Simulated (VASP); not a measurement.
# HC32F in VASP: single point with PBE+D3(BJ)

Aim: the single point of HC32F with PBE+D3(BJ).

Program: VASP 6.6.1. These are calculated values, not measurements. Logs are shortened: lines on timing, memory, paths and dates and some standing lists are left out, and cuts for length are marked.

### 1 The cell of the first run

The cell holds a slab with vacuum, 34 atoms: a = 9.864 Å, b = 9.864 Å, c = 12.000 Å, α = 90.00°, β = 90.00°, γ = 120.00°.

### 2 Single point, PBE+D3(BJ)

INCAR

```
SYSTEM = HC32F
  PREC = Accurate
  ENCUT = 520
  EDIFF = 1E-6
  ISMEAR = 0
  SIGMA = 0.05
  LREAL = Auto
  LASPH = .True.
  NELM = 100
  ALGO = Normal
  ISIF = 2
  LWAVE = .False.
  LCHARG = .True.
  GGA = PE
  IVDW = 12
  LELF = .True.
  LVHAR = .True.
  NBANDS = 91
```

KPOINTS

```
Automatic mesh
0
Gamma
  2 2 1
  0 0 0
```

POSCAR

```
HC32F
1.0
    9.8640000000      0.0000000000      0.0000000000
   -4.9320000000      8.5424750000      0.0000000000
    0.0000000000      0.0000000000     12.0000000000
C F H
32 1 1
Direct
   -0.0029648238      0.0007422907      0.0804851667
    0.1636478278      0.0839684049      0.0805291667
   -0.0029791324      0.2507592940      0.0804524167
    0.1636393059      0.3341338429      0.0803691667
   -0.0028976400      0.5007815651      0.0805048333
    0.1637571873      0.5841295409      0.0804526667
   -0.0029035720      0.7507911934      0.0805094167
    0.1637651747      0.8341055724      0.0805487500
    0.2470839072      0.0007501339      0.0805804167
    0.4137748577      0.0840168686      0.0806540833
    0.2467480616      0.2506019625      0.0804732500
    0.4137591630      0.3341024703      0.0808500000
    0.2470827276      0.5008025192      0.0803301667
    0.4137355020      0.5842613528      0.0803166667
    0.2471024886      0.7507840526      0.0805062500
    0.4137673785      0.8341286337      0.0805008333
    0.4971249614      0.0007493145      0.0805957500
    0.6637764894      0.0841063041      0.0805781667
    0.4972635196      0.2506170636      0.0806949167
    0.6638676133      0.3341089087      0.0806141667
    0.4972805660      0.5011339220      0.0803928333
    0.6639489992      0.5842544462      0.0804451667
    0.4971186183      0.7508651767      0.0804167500
    0.6637733055      0.8341293361      0.0804624167
    0.7471018686      0.0007761217      0.0805174167
    0.9137558992      0.0841099330      0.0804875000
    0.7471356345      0.2507548456      0.0805858333
    0.9137593117      0.3341145277      0.0805039167
    0.7471445697      0.5008055628      0.0805215000
    0.9137920020      0.5841263802      0.0805301667
    0.7471516843      0.7508570994      0.0804446667
    0.9137763466      0.8341179810      0.0804739167
    0.4093121098      0.3646895074      0.3408268333
    0.4125042088      0.3579909804      0.2628434167
```

Potentials or basis: VASP PAW PBE potentials, release 64 (C, F, H).

Command:

```sh
$ cat potpaw_PBE.64/C/POTCAR potpaw_PBE.64/F/POTCAR potpaw_PBE.64/H/POTCAR > POTCAR
$ mpirun -np 1 vasp_std > vasp.out
```

OUTCAR:

```text
SYSTEM = HC32F
   PREC = Accurate
   ENCUT = 520
   EDIFF = 1E-6
   ISMEAR = 0
   LREAL = Auto
   LASPH = .True.
   NELM = 100
   ISIF = 2
   GGA = PE
   IVDW = 12
 IVDW          = 12

 ion  position               nearest neighbor table
   1  0.997  0.001  0.080-   2 1.42  32 1.42  26 1.42
   2  0.164  0.084  0.081-   1 1.42  11 1.42   9 1.42
   3  0.997  0.251  0.080-  28 1.42   4 1.42  26 1.42
   4  0.164  0.334  0.080-   3 1.42  11 1.42  13 1.42
   5  0.997  0.501  0.081-   6 1.42  30 1.42  28 1.42
   6  0.164  0.584  0.080-  13 1.42  15 1.42   5 1.42
[... 24 lines left out ...]
  31  0.747  0.751  0.080-  22 1.42  32 1.42  24 1.42
  32  0.914  0.834  0.080-   1 1.42  31 1.42   7 1.42
  33  0.409  0.365  0.341-  34 0.94
  34  0.413  0.358  0.263-  33 0.94

  LATTYP: Found a hexagonal cell.
 ALAT       =     9.8640000000
 C/A-ratio  =     1.2165450122

  Lattice vectors:

 A1 = (   9.8640000000,   0.0000000000,   0.0000000000)
 A2 = (  -4.9320000000,   8.5424750000,   0.0000000000)
 A3 = (   0.0000000000,   0.0000000000,  12.0000000000)

Analysis of symmetry for initial positions (statically):
=====================================================================
 Subroutine PRICEL returns:
 Original cell was already a primitive cell.

 Routine SETGRP: Setting up the symmetry group for a
 hexagonal supercell.

 Subroutine GETGRP returns: Found  1 space group operations
 (whereof  1 operations were pure point group operations)
 out of a pool of 24 trial point group operations.

The static configuration has the point symmetry C_1 .

Analysis of symmetry for dynamics (positions and initial velocities):
=====================================================================
 Subroutine PRICEL returns:
 Original cell was already a primitive cell.

 Routine SETGRP: Setting up the symmetry group for a
 hexagonal supercell.

 Subroutine GETGRP returns: Found  1 space group operations
 (whereof  1 operations were pure point group operations)
 out of a pool of 24 trial point group operations.

The dynamic configuration has the point symmetry C_1 .

 Subroutine INISYM returns: Found  1 space group operations
 (whereof  1 operations are pure point group operations),
 and found     1 'primitive' translations

----------------------------------------------------------------------------------------

                                     Primitive cell

  volume of cell :    1011.1557

  direct lattice vectors                    reciprocal lattice vectors
     9.864000000  0.000000000  0.000000000     0.101378751  0.058531046  0.000000000
    -4.932000000  8.542475000  0.000000000     0.000000000  0.117062093  0.000000000
     0.000000000  0.000000000 12.000000000     0.000000000  0.000000000  0.083333333

  length of vectors
     9.864000000  9.864000361 12.000000000     0.117062097  0.117062093  0.083333333

  position of ions in fractional coordinates (direct lattice)
     0.997035176  0.000742291  0.080485167
     0.163647828  0.083968405  0.080529167
     0.997020868  0.250759294  0.080452417
     0.163639306  0.334133843  0.080369167
     0.997102360  0.500781565  0.080504833
     0.163757187  0.584129541  0.080452667
[... 26 lines left out ...]
     0.409312110  0.364689507  0.340826833
     0.412504209  0.357990980  0.262843417

  ion indices of the primitive-cell ions
   primitive index   ion index
                 1           1
                 2           2
                 3           3
                 4           4
                 5           5
                 6           6
[... 26 lines left out ...]
                33          33
                34          34

----------------------------------------------------------------------------------------

 KPOINTS: Automatic mesh

Automatic generation of k-mesh.
 Grid dimensions read from file:
 generate k-points for:    2    2    1

 Generating k-lattice:

  Cartesian coordinates                     Fractional coordinates (reciprocal lattice)
     0.050689376  0.029265523  0.000000000     0.500000000  0.000000000  0.000000000
     0.000000000  0.058531046  0.000000000     0.000000000  0.500000000  0.000000000
     0.000000000  0.000000000  0.083333333     0.000000000  0.000000000  1.000000000

  Length of vectors
     0.058531048  0.058531046  0.083333333

  Shift w.r.t. Gamma in fractional coordinates (k-lattice)
     0.000000000  0.000000000  0.000000000

 Subroutine IBZKPT returns following result:
 ===========================================

 Found      4 irreducible k-points:

 Following reciprocal coordinates:
            Coordinates               Weight
  0.000000  0.000000  0.000000      1.000000
  0.500000 -0.000000  0.000000      1.000000
  0.000000  0.500000  0.000000      1.000000
  0.500000  0.500000  0.000000      1.000000
   k-points           NKPTS =      4   k-points in BZ     NKDIM =      4   number of bands    NBANDS=     91
   number of dos      NEDOS =    301   number of ions     NIONS =     34
   total plane-waves  NPLWV = 576000
   dimension x,y,z NGX =    80 NGY =   80 NGZ =   90
   dimension x,y,z NGXF=   160 NGYF=  160 NGZF=  180
   ions per type =              32   1   1
   NGX,Y,Z   is equivalent  to a cutoff of  13.48, 13.48, 12.47 a.u.
   NGXF,Y,Z  is equivalent  to a cutoff of  26.97, 26.97, 24.94 a.u.
 SYSTEM =  HC32F
   PREC   = accura    normal or accurate (medium, high low for compatibility)
   ISTART =      0    job   : 0-new  1-cont  2-samecut
   ICHARG =      2    charge: 1-file 2-atom 10-const
   ISPIN  =      1    spin polarized calculation?
   LNONCOLLINEAR =      F non collinear calculations
   LSORBIT =      F    spin-orbit coupling
   LASPH  =      T    aspherical Exc in radial PAW
   ENCUT  =  520.0 eV  38.22 Ry    6.18 a.u.  18.34 18.34 22.31*2*pi/ulx,y,z
   NELM   =    100;   NELMIN=  2; NELMDL= -5     # of ELM steps
   EDIFF  = 0.1E-05   stopping-criterion for ELM
   LREAL  =      T    real-space projection
   EDIFFG = 0.1E-04   stopping-criterion for IOM
   NSW    =      0    number of steps for IOM
   IBRION =     -1    ionic relax: 0-MD 1-quasi-New 2-CG
   NFREE  =      0    steps in history (QN), initial steepest desc. (CG)
   ISIF   =      2    stress and relaxation
   ISYM   =      2    0-nonsym 1-usesym 2-fastsym
   POTIM  = 0.5000    time-step for ionic-motion
   TEBEG  =    0.0;   TEEND  =   0.0 temperature during run
   PSTRESS=    0.0 pullay stress
   NELECT =     136.0000    total number of electrons
   NUPDOWN=      -1.0000    fix difference up-down
   EMIN   =  10.00;   EMAX   =-10.00  energy-range for DOS
   EFERMI =   0.00;   METHOD = LEGACY
   ISMEAR =     0;   SIGMA  =   0.05  broadening in eV -4-tet -1-fermi 0-gaus
   EFERMI_NEDOS =   21; number of points for ismear=-14 and -15
   IALGO  =     38    algorithm
   IMIX   =      4    mixing-type and parameters
     AMIX     =   0.40;   BMIX     =  1.00
     AMIX_MAG =   1.60;   BMIX_MAG =  1.00
  volume/ion in A,a.u.               =      29.74       200.69
  Fermi-wavevector in a.u.,A,eV,Ry     =   0.838781  1.585066  9.572422  0.703553
  Thomas-Fermi vector in A             =   1.952892
   LORBIT       =      0    0 simple, 1 ext, 2 COOP (PROOUT), +10 PAW based schemes
   GGA     = PE    functional components
   LHFCALC =     F    Hartree Fock is set to
   AEXX    =    0.0000 exact exchange contribution
   IVDW    =    12    specifies the selected vdW correction
   LEPSILON=     F    determine dielectric tensor
   LRPA    =     F    only Hartree local field effects (RPA)
 non-spin polarized calculation
 Gauss-broadening in eV      SIGMA  =   0.05
  energy-cutoff  :      520.00
  volume of cell :     1011.16
 maximum number of plane-waves:     27273
 NGX is ok and might be reduce to    80

 number of electron     135.9999995 magnetization

 Free energy of the ion-electron system (eV)
  ---------------------------------------------------
  ext. energy  EPLUGINS =         0.00000000
  ---------------------------------------------------
  free energy    TOTEN  =      -303.19622149 eV

  energy without entropy =     -303.19622149  energy(sigma->0) =     -303.19622149

 E-fermi :  -2.6745     XC(G=0):  -3.7863

 val. band max:       -2.9292329087   @ k =   0.0000   0.5000   0.0000
 cond. band min:      -0.9981891127   @ k =   0.0000   0.5000   0.0000
 fundamental gap:      1.9310437960
 Fermi energy:        -2.6744990206

 k-point     1 :       0.0000    0.0000    0.0000
  band No.  band energies     occupation
      1     -26.9905      2.00000
      2     -21.4435      2.00000
      3     -20.0205      2.00000
      4     -19.9823      2.00000
      5     -19.9817      2.00000
      6     -19.9624      2.00000
[... 72 lines left out ...]
     79       2.5778      0.00000
     80       3.1079      0.00000

 k-point     2 :       0.5000   -0.0000    0.0000
  band No.  band energies     occupation
      1     -26.9905      2.00000
      2     -21.0897      2.00000
      3     -21.0599      2.00000
      4     -20.3465      2.00000
      5     -20.3360      2.00000
      6     -18.9111      2.00000
[... 72 lines left out ...]
     79       2.8125      0.00000
     80       2.9685      0.00000

 k-point     3 :       0.0000    0.5000    0.0000
  band No.  band energies     occupation
      1     -26.9905      2.00000
      2     -21.0896      2.00000
      3     -21.0600      2.00000
      4     -20.3465      2.00000
      5     -20.3360      2.00000
      6     -18.9111      2.00000
[... 72 lines left out ...]
     79       2.8145      0.00000
     80       2.9683      0.00000

 k-point     4 :       0.5000    0.5000    0.0000
  band No.  band energies     occupation
      1     -26.9905      2.00000
      2     -21.0898      2.00000
      3     -21.0598      2.00000
      4     -20.3465      2.00000
      5     -20.3360      2.00000
      6     -18.9111      2.00000
[... 72 lines left out ...]
     79       2.8116      0.00000
     80       2.9683      0.00000
 [bands above 80 left out]

------------------------ aborting loop because EDIFF is reached ----------------------------------------

 Edisp (eV)   -2.94275

 E8    (eV) :    -0.9099

  FORCE on cell =-STRESS in cart. coord.  units (eV):
  Direction    XX          YY          ZZ          XY          YZ          ZX
  --------------------------------------------------------------------------------------
  -------------------------------------------------------------------------------------
  Total       0.85660     0.86494    -0.08307     0.06249     0.04774     0.02411
  in kB       1.35729     1.37049    -0.13162     0.09901     0.07565     0.03821
  external pressure =        0.87 kB  Pullay stress =        0.00 kB

 VOLUME and BASIS-vectors are now :
 -----------------------------------------------------------------------------
  energy-cutoff  :      520.00
  volume of cell :     1011.16
      direct lattice vectors                 reciprocal lattice vectors
     9.864000000  0.000000000  0.000000000     0.101378751  0.058531046  0.000000000
    -4.932000000  8.542475000  0.000000000     0.000000000  0.117062093  0.000000000
     0.000000000  0.000000000 12.000000000     0.000000000  0.000000000  0.083333333

 POSITION                                       TOTAL-FORCE (eV/Angst)
 -----------------------------------------------------------------------------------
      9.83109      0.00634      0.96582        -0.003685      0.004460      0.000045
      1.20009      0.71730      0.96635         0.001982     -0.002840      0.000117
      8.59787      2.14211      0.96543        -0.005607      0.006712      0.000308
     -0.03381      2.85433      0.96443         0.008547     -0.010915     -0.001809
      7.36556      4.27791      0.96606        -0.007284      0.001110      0.001052
     -1.26563      4.98991      0.96543         0.006987     -0.005376     -0.000375
[... 26 lines left out ...]
      2.23881      3.11535      4.08992        -0.017547      0.018030      0.291430
      2.30333      3.05813      3.15412         0.023392     -0.016428     -0.297340
 -----------------------------------------------------------------------------------
    total drift:                               -0.044083     -0.150308      0.115248

  FREE ENERGIE OF THE ION-ELECTRON SYSTEM (eV)
  ---------------------------------------------------
  free  energy   TOTEN  =      -306.1389713565 eV

  energy  without entropy=     -306.1389713565  energy(sigma->0) =     -306.13897136
```

It took 19 min on 1 thread of Intel Xeon Platinum 8488C (Sapphire Rapids), shared host; peak memory 1.2 GiB.

What came out:

```yaml
Free_energy: -306.1390 eV
Largest_force: 0.299 eV/Å
Band_gap_on_the_k_mesh: 1.93 eV
Dispersion_energy_per_atom: -0.087 eV
```

Forces in eV/Å, atoms in the order of the input:
```
C   -0.004  0.004  0.000
C    0.002 -0.003  0.000
C   -0.006  0.007  0.000
C    0.009 -0.011 -0.002
C   -0.007  0.001  0.001
C    0.007 -0.005  0.000
C   -0.005  0.003  0.002
C    0.006 -0.007  0.001
C   -0.006  0.006 -0.001
C    0.004 -0.010 -0.001
C   -0.004  0.012  0.009
C    0.009 -0.011 -0.010
C   -0.012  0.012  0.000
C    0.009  0.000 -0.002
C   -0.004  0.006  0.001
C    0.005 -0.007  0.000
C   -0.008  0.005 -0.001
C    0.007 -0.006  0.001
C   -0.011  0.009  0.007
C    0.010 -0.002 -0.002
C   -0.010  0.000  0.005
C    0.006  0.001 -0.001
C   -0.006  0.004 -0.002
C    0.007 -0.005  0.000
C   -0.007  0.004  0.002
C    0.006 -0.005  0.001
C   -0.009  0.004 -0.001
C    0.008 -0.003  0.000
C   -0.009  0.002 -0.001
C    0.008 -0.004  0.001
C   -0.005  0.003 -0.002
C    0.004 -0.004  0.000
F   -0.018  0.018  0.291
H    0.023 -0.016 -0.297
```

Caveat: there is no dipole correction, which matters where the two faces differ.
